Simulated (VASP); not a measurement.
A run of VASP 6.6.1 is set up as follows.

INCAR

```
SYSTEM = MnIr
PREC = Accurate ; ENCUT = 520
EDIFF = 1E-6 ; ISMEAR = -1
SIGMA = 0.03 ; LREAL = .FALSE.
LASPH = .TRUE. ; NELM = 150
ALGO = Normal ; ISIF = 2
LWAVE = .FALSE. ; LCHARG = .FALSE.
ISPIN = 2 ; MAGMOM = 4 0
LORBIT = 11 ; LMAXMIX = 4
GGA = PS ; NBANDS = 22
```

The input KPOINTS:

```
regular mesh
0
G
  14 14 11
  0 0 0
```

Contents of POSCAR:

```
MnIr
1.0
    2.8138888998      0.0000000000      0.0000000000
    0.0000000000      2.8138888998      0.0000000000
    0.0000000000      0.0000000000      3.7605964606
Mn Ir
1 1
Direct
    0.5000000000      0.5000000000      0.5000000000
    0.0000000000      0.0000000000      0.0000000000
```

Potentials or basis: VASP PAW PBE potentials, release 64 (Mn_pv, Ir).

Launch:

```console
$ cat potpaw_PBE.64/Mn_pv/POTCAR potpaw_PBE.64/Ir/POTCAR > POTCAR
$ mpirun -np 1 vasp_std > vasp.out
```

Task: What does it give for the net moment?

Result: 3.09 μB per cell.

Task: Estimate the site moments.

Result: Mn +3.15; Ir -0.16 μB.

Task: Estimate the pressure.

Result: -23.1 GPa.

Stress tensor (GPa, compression positive):
```
-20.75   0.00   0.00
  0.00 -20.75   0.00
  0.00   0.00 -27.69
```

Caveat: the stress differs along the axes, from -28 to -21 GPa; the PAW data sets were made with another functional, which shifts forces and pressure a little.

The PBEsol single point behind this (2 atoms in its input) took 2.8 min of wall time on one MPI rank of Intel Xeon 8481C. The host was shared, so the time is rough.
